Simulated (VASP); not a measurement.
# HfS2 in VASP: single point with PBE

Aim: the single point of HfS2 with PBE.

All numbers are computed with VASP 6.6.1; they aren't measurements. Logs are shortened: lines on timing, memory, paths and dates and some standing lists are left out, and cuts for length are marked.

### Step 1. The cell of the first run

The cell holds a slab with vacuum, 6 atoms: a = 3.640 Å, b = 3.640 Å, c = 23.914 Å, α = 90.00°, β = 90.00°, γ = 120.00°.

### Step 2. Single point, PBE

File INCAR:

```
PREC = Accurate
ENCUT = 400
EDIFF = 1E-6
ISMEAR = -1
SIGMA = 0.05
LREAL = F
LASPH = T
NELM = 120
ALGO = Normal
ISIF = 2
LWAVE = F
LCHARG = F
LDIPOL = T
IDIPOL = 3
DIPOL = 0.5 0.5 0.500
GGA = PE
NBANDS = 31
GGA_COMPAT = F
NELMDL = -8
```

File KPOINTS:

```
Automatic mesh
0
Gamma
  8 8 1
```

File POSCAR:

```
HfS2
1.0
    3.6396641800      0.0000000000      0.0000000000
   -1.8198320900      3.1520416411      0.0000000000
    0.0000000000      0.0000000000     23.9143686843
S Hf
4 2
Direct
    0.6666666700      0.3333333400      0.3136189836
    0.3333333300      0.6666666600      0.4331624368
    0.6666666700      0.3333333400      0.5668375632
    0.3333333300      0.6666666600      0.6863810164
    0.0000000000      0.0000000000      0.3733907102
    0.0000000000      0.0000000000      0.6266092898
```

Potentials or basis: VASP PAW PBE potentials, release 64 (S, Hf_pv).

The run is started by

```bash
cat potpaw_PBE.64/S/POTCAR potpaw_PBE.64/Hf_pv/POTCAR > POTCAR
mpirun -np 1 vasp_std > vasp.out
```

OUTCAR:

```text
PREC = Accurate
   ENCUT = 400
   EDIFF = 1E-6
   ISMEAR = -1
   LREAL = F
   LASPH = T
   NELM = 120
   ISIF = 2
   GGA = PE
   NELMDL = -8

 ion  position               nearest neighbor table
   1  0.667  0.333  0.314-   5 2.54   5 2.54   5 2.54
   2  0.333  0.667  0.433-   5 2.54   5 2.54   5 2.54
   3  0.667  0.333  0.567-   6 2.54   6 2.54   6 2.54
   4  0.333  0.667  0.686-   6 2.54   6 2.54   6 2.54
   5  0.000  0.000  0.373-   1 2.54   2 2.54   1 2.54   1 2.54   2 2.54   2 2.54
   6  0.000  0.000  0.627-   4 2.54   3 2.54   4 2.54   4 2.54   3 2.54   3 2.54

  LATTYP: Found a hexagonal cell.
 ALAT       =     3.6396641800
 C/A-ratio  =     6.5704876883

  Lattice vectors:

 A1 = (   3.6396641800,   0.0000000000,   0.0000000000)
 A2 = (  -1.8198320900,   3.1520416411,   0.0000000000)
 A3 = (   0.0000000000,   0.0000000000,  23.9143686843)

Analysis of symmetry for initial positions (statically):
=====================================================================
 Subroutine PRICEL returns:
 Original cell was already a primitive cell.

 Routine SETGRP: Setting up the symmetry group for a
 hexagonal supercell.

 Subroutine GETGRP returns: Found 12 space group operations
 (whereof 12 operations were pure point group operations)
 out of a pool of 24 trial point group operations.

The static configuration has the point symmetry D_3d.

Analysis of symmetry for dynamics (positions and initial velocities):
=====================================================================
 Subroutine PRICEL returns:
 Original cell was already a primitive cell.

 Routine SETGRP: Setting up the symmetry group for a
 hexagonal supercell.

 Subroutine GETGRP returns: Found 12 space group operations
 (whereof 12 operations were pure point group operations)
 out of a pool of 24 trial point group operations.

The dynamic configuration has the point symmetry D_3d.

 Subroutine INISYM returns: Found 12 space group operations
 (whereof 12 operations are pure point group operations),
 and found     1 'primitive' translations

----------------------------------------------------------------------------------------

                                     Primitive cell

  volume of cell :     274.3546

  direct lattice vectors                    reciprocal lattice vectors
     3.639664180  0.000000000  0.000000000     0.274750623  0.158627346  0.000000000
    -1.819832090  3.152041641  0.000000000     0.000000000  0.317254692  0.000000000
     0.000000000  0.000000000 23.914368684     0.000000000  0.000000000  0.041815864

  length of vectors
     3.639664180  3.639664180 23.914368684     0.317254692  0.317254692  0.041815864

  position of ions in fractional coordinates (direct lattice)
     0.666666670  0.333333340  0.313618984
     0.333333330  0.666666660  0.433162437
     0.666666670  0.333333340  0.566837563
     0.333333330  0.666666660  0.686381016
     0.000000000  0.000000000  0.373390710
     0.000000000  0.000000000  0.626609290

  ion indices of the primitive-cell ions
   primitive index   ion index
                 1           1
                 2           2
                 3           3
                 4           4
                 5           5
                 6           6

----------------------------------------------------------------------------------------

 KPOINTS: Automatic mesh

Automatic generation of k-mesh.
 Grid dimensions read from file:
 generate k-points for:    8    8    1

 Generating k-lattice:

  Cartesian coordinates                     Fractional coordinates (reciprocal lattice)
     0.034343828  0.019828418  0.000000000     0.125000000  0.000000000  0.000000000
     0.000000000  0.039656836  0.000000000     0.000000000  0.125000000  0.000000000
     0.000000000  0.000000000  0.041815864     0.000000000  0.000000000  1.000000000

  Length of vectors
     0.039656836  0.039656836  0.041815864

  Shift w.r.t. Gamma in fractional coordinates (k-lattice)
     0.000000000  0.000000000  0.000000000

 Subroutine IBZKPT returns following result:
 ===========================================

 Found     10 irreducible k-points:

 Following reciprocal coordinates:
            Coordinates               Weight
  0.000000  0.000000  0.000000      1.000000
  0.125000 -0.000000  0.000000      6.000000
  0.250000 -0.000000  0.000000      6.000000
  0.375000 -0.000000  0.000000      6.000000
  0.500000 -0.000000  0.000000      3.000000
  0.125000  0.125000  0.000000      6.000000
  0.250000  0.125000  0.000000     12.000000
  0.375000  0.125000  0.000000     12.000000
  0.250000  0.250000  0.000000      6.000000
  0.375000  0.250000  0.000000      6.000000
   k-points           NKPTS =     10   k-points in BZ     NKDIM =     10   number of bands    NBANDS=     31
   number of dos      NEDOS =    301   number of ions     NIONS =      6
   total plane-waves  NPLWV =  92160
   dimension x,y,z NGX =    24 NGY =   24 NGZ =  160
   dimension x,y,z NGXF=    48 NGYF=   48 NGZF=  320
   ions per type =               4   2
   NGX,Y,Z   is equivalent  to a cutoff of  10.96, 10.96, 11.12 a.u.
   NGXF,Y,Z  is equivalent  to a cutoff of  21.92, 21.92, 22.25 a.u.
 SYSTEM =  unknown system
   PREC   = accura    normal or accurate (medium, high low for compatibility)
   ISTART =      0    job   : 0-new  1-cont  2-samecut
   ICHARG =      2    charge: 1-file 2-atom 10-const
   ISPIN  =      1    spin polarized calculation?
   LNONCOLLINEAR =      F non collinear calculations
   LSORBIT =      F    spin-orbit coupling
   LASPH  =      T    aspherical Exc in radial PAW
   ENCUT  =  400.0 eV  29.40 Ry    5.42 a.u.   5.94  5.94 39.00*2*pi/ulx,y,z
   NELM   =    120;   NELMIN=  2; NELMDL= -8     # of ELM steps
   EDIFF  = 0.1E-05   stopping-criterion for ELM
   LREAL  =      F    real-space projection
   EDIFFG = 0.1E-04   stopping-criterion for IOM
   NSW    =      0    number of steps for IOM
   IBRION =     -1    ionic relax: 0-MD 1-quasi-New 2-CG
   NFREE  =      0    steps in history (QN), initial steepest desc. (CG)
   ISIF   =      2    stress and relaxation
   ISYM   =      2    0-nonsym 1-usesym 2-fastsym
   POTIM  = 0.5000    time-step for ionic-motion
   TEBEG  =    0.0;   TEEND  =   0.0 temperature during run
   PSTRESS=    0.0 pullay stress
   NELECT =      44.0000    total number of electrons
   NUPDOWN=      -1.0000    fix difference up-down
   EMIN   =  10.00;   EMAX   =-10.00  energy-range for DOS
   EFERMI =   0.00;   METHOD = LEGACY
   ISMEAR =    -1;   SIGMA  =   0.05  broadening in eV -4-tet -1-fermi 0-gaus
   EFERMI_NEDOS =   21; number of points for ismear=-14 and -15
   IALGO  =     38    algorithm
   IMIX   =      4    mixing-type and parameters
     AMIX     =   0.40;   BMIX     =  1.00
     AMIX_MAG =   1.60;   BMIX_MAG =  1.00
  volume/ion in A,a.u.               =      45.73       308.57
  Fermi-wavevector in a.u.,A,eV,Ry     =   0.889450  1.680817 10.763865  0.791122
  Thomas-Fermi vector in A             =   2.011012
   LORBIT       =      0    0 simple, 1 ext, 2 COOP (PROOUT), +10 PAW based schemes
   GGA     = PE    functional components
   LHFCALC =     F    Hartree Fock is set to
   AEXX    =    0.0000 exact exchange contribution
   IVDW    =     0    specifies the selected vdW correction
   LEPSILON=     F    determine dielectric tensor
   LRPA    =     F    only Hartree local field effects (RPA)
 non-spin polarized calculation
  energy-cutoff  :      400.00
  volume of cell :      274.35
 maximum number of plane-waves:      5018
 NGX is ok and might be reduce to    24

 number of electron      44.0000009 magnetization

 dipolmoment           0.000000      0.000000      0.000000 electrons x Angstroem

 Free energy of the ion-electron system (eV)
  ---------------------------------------------------
  ext. energy  EPLUGINS =         0.00000000
  ---------------------------------------------------
  free energy    TOTEN  =       -45.82541531 eV

  energy without entropy =      -45.82541490  energy(sigma->0) =      -45.82541510

 E-fermi :  -1.0956     XC(G=0):  -5.1306

 val. band max:       -1.7297295629   @ k =   0.0000   0.0000   0.0000
 cond. band min:      -0.4366500733   @ k =   0.5000  -0.0000   0.0000
 fundamental gap:      1.2930794896
 Fermi energy:        -1.0956404097

 k-point     1 :       0.0000    0.0000    0.0000
  band No.  band energies     occupation
      1     -32.3650      2.00000
      2     -32.3650      2.00000
      3     -32.2497      2.00000
      4     -32.2497      2.00000
      5     -32.2496      2.00000
      6     -32.2496      2.00000
[... 23 lines left out ...]
     30       3.9900      0.00000
     31       4.0067      0.00000

 k-point     2 :       0.1250   -0.0000    0.0000
  band No.  band energies     occupation
      1     -32.3597      2.00000
      2     -32.3596      2.00000
      3     -32.2777      2.00000
      4     -32.2777      2.00000
      5     -32.2560      2.00000
      6     -32.2559      2.00000
[... 23 lines left out ...]
     30       3.4183      0.00000
     31       3.9080      0.00000

 k-point     3 :       0.2500   -0.0000    0.0000
  band No.  band energies     occupation
      1     -32.3490      2.00000
      2     -32.3490      2.00000
      3     -32.3423      2.00000
      4     -32.3423      2.00000
      5     -32.2711      2.00000
      6     -32.2711      2.00000
[... 227 lines left out ...]
     30       3.7195      0.00000
     31       4.9970      0.00000

 k-point    10 :       0.3750    0.2500    0.0000
  band No.  band energies     occupation
      1     -32.4029      2.00000
      2     -32.4029      2.00000
      3     -32.3517      2.00000
      4     -32.3517      2.00000
      5     -32.3243      2.00000
      6     -32.3242      2.00000
[... 23 lines left out ...]
     30       4.0025      0.00000
     31       4.5659      0.00000

------------------------ aborting loop because EDIFF is reached ----------------------------------------

 vacuum level on the upper side and lower side of the slab       (xc-potential included)        -0.124        -0.124

  FORCE on cell =-STRESS in cart. coord.  units (eV):
  Direction    XX          YY          ZZ          XY          YZ          ZX
  --------------------------------------------------------------------------------------
  -------------------------------------------------------------------------------------
  Total        0.8481178      0.8481178      1.3973217      0.0000000      0.0000000     -0.0000000
  in kB        4.9528432      4.9528432      8.1600872      0.0000000      0.0000000     -0.0000000
  external PRESSURE =       6.0219245 kB  Pullay stress =       0.0000000 kB

 VOLUME and BASIS-vectors are now :
 -----------------------------------------------------------------------------
  energy-cutoff  :      400.00
  volume of cell :      274.35
      direct lattice vectors                 reciprocal lattice vectors
     3.639664180  0.000000000  0.000000000     0.274750623  0.158627346  0.000000000
    -1.819832090  3.152041641  0.000000000     0.000000000  0.317254692  0.000000000
     0.000000000  0.000000000 23.914368684     0.000000000  0.000000000  0.041815864

 POSITION                                       TOTAL-FORCE (eV/Angst)
 -----------------------------------------------------------------------------------
      1.81983      1.05068      7.50000        -0.000000      0.000000     -0.204523
      0.00000      2.10136     10.35881         0.000000      0.000000      0.150608
      1.81983      1.05068     13.55556        -0.000000      0.000000     -0.150608
      0.00000      2.10136     16.41437         0.000000     -0.000000      0.204523
      0.00000      0.00000      8.92940         0.000000     -0.000000     -0.018154
      0.00000      0.00000     14.98497         0.000000      0.000000      0.018154
 -----------------------------------------------------------------------------------
    total drift:                               -0.000000      0.000000      0.000000

  FREE ENERGIE OF THE ION-ELECTRON SYSTEM (eV)
  ---------------------------------------------------
  free  energy   TOTEN  =       -45.8254153084 eV

  energy  without entropy=      -45.8254148952  energy(sigma->0) =      -45.82541510

 vacuum level on the upper side and lower side of the slab         4.549         4.549
```

It took 2.5 min on 1 thread of Intel Xeon 8481C, shared host; peak memory 0.29 GiB.

What came out:

```yaml
Free_energy: -45.8254 eV
Largest_force: 0.205 eV/Å
Band_gap_on_the_k_mesh: 1.29 eV (least direct gap 2.04 eV)
```

Forces on the atoms (eV/Å):
```
S    0.000  0.000 -0.205
S    0.000  0.000  0.151
S    0.000  0.000 -0.151
S    0.000  0.000  0.205
Hf   0.000  0.000 -0.018
Hf   0.000  0.000  0.018
```

Caveat: spin-orbit coupling is left out, which moves the levels of the heavy elements.
